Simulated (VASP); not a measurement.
The system is Ni.

```xyz
1
Lattice="0.0000 1.7331 1.7331 1.7331 0.0000 1.7331 1.7331 1.7331 0.0000" Properties=species:S:1:pos:R:3 pbc="T T T"
Ni    0.0000    0.0000    0.0000
```

Base run:

```yaml
Program: VASP 6.6.1
Functional: r2SCAN
Potentials_or_basis: VASP PAW PBE potentials, release 64 (Ni)
Cutoff: 520 eV
k_mesh: 15 × 15 × 15
Occupations: fermi-dirac, width 0.2 eV
Spin: no spin polarisation
```

Its results: band gap on the k mesh zero (band 5 reaches 9.78 eV, above the bottom of band 6 at 8.68 eV); pressure 1.9 GPa.

Problem. The run is repeated on the same cell with these changes: occupations from fermi-dirac, width 0.2 eV to fermi-dirac, width 0.03 eV. What comes out?

Solution. Band gap on the k mesh zero (band 5 reaches 9.79 eV, above the bottom of band 6 at 8.68 eV); pressure 0.0 GPa.

Caveats: the PAW data sets were made with another functional, which shifts forces and pressure a little; the run has no spin polarisation.

Of two timed runs behind this (r2SCAN single point), the shorter needed 25 s of wall time and the longer 26 s, on one MPI rank of Intel Xeon 6975P-C (Granite Rapids). Launch command: `mpirun -np 1 vasp_std > vasp.out`. The hosts were shared with other jobs.
